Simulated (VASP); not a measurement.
Input of a VASP 6.6.1 run:

Contents of POSCAR:

```
Sb
1.0
    6.0135035706      0.0000000000      0.0000000000
    0.0000000000      6.0135035706      0.0000000000
    0.0000000000      0.0000000000      6.0135035706
Sb
8
Direct
    0.0000000000      0.0000000000      0.0000000000
    0.5000000000      0.5000000000      0.5000000000
    0.2500000000      0.0000000000      0.5000000000
    0.7500000000      0.0000000000      0.5000000000
    0.5000000000      0.2500000000      0.0000000000
    0.5000000000      0.7500000000      0.0000000000
    0.0000000000      0.5000000000      0.2500000000
    0.0000000000      0.5000000000      0.7500000000
```

INCAR.step1

```
PREC = Accurate
ENCUT = 600
ISMEAR = -1
SIGMA = 0.1
LREAL = F
LASPH = T
NELM = 60
GGA = PE
ALGO = Normal
EDIFF = 1E-4
LWAVE = T
LCHARG = F
```

Contents of INCAR.step2:

```
PREC = Accurate
ENCUT = 600
EDIFF = 1E-6
ISMEAR = -1
SIGMA = 0.1
LREAL = F
LASPH = T
NELM = 60
ALGO = Normal
ISIF = 3
LWAVE = F
LCHARG = F
METAGGA = R2SCAN
LMIXTAU = T
IBRION = 2
NSW = 80
EDIFFG = -0.01
ISTART = 1
```

KPOINTS

```
regular mesh
0
Gamma
  4 4 4
```

Potentials or basis: VASP PAW PBE potentials, release 64 (Sb).

The run is started by

```bash
$ cat potpaw_PBE.64/Sb/POTCAR > POTCAR
$ cp INCAR.step1 INCAR
$ mpirun -np 1 vasp_std > vasp.out
$ cp INCAR.step2 INCAR
$ mpirun -np 1 vasp_std > vasp.out
```

Problem. What does it give for the relaxed volume?

Solution. 27.73 Å³/atom.

Problem. Predict the band gap on the k mesh.

Solution. Zero (bands 20 and 21 overlap by 0.17 eV).

The path:
| step | energy change (eV) | largest force (eV/Å) | pressure (GPa) | volume (Å³) |
| --- | --- | --- | --- | --- |
| 1 | 0.0000 | 0.0000 | 1.22 | 217.46 |
| 2 | -0.0126 | 0.0000 | -0.54 | 224.03 |
| 3 | -0.0163 | 0.0000 | 0.00 | 221.85 |

Caveat: the highest band is partly filled, so the run has too few bands; the PAW data sets were made with another functional, which shifts forces and pressure a little; spin-orbit coupling is left out, which moves the levels of the heavy elements.

Time and hardware: the r2SCAN cell relaxation behind this (8 atoms in its input) needed 4.7 min of wall time on one MPI rank of Intel Xeon 6975P-C (Granite Rapids). The host was shared with other jobs.
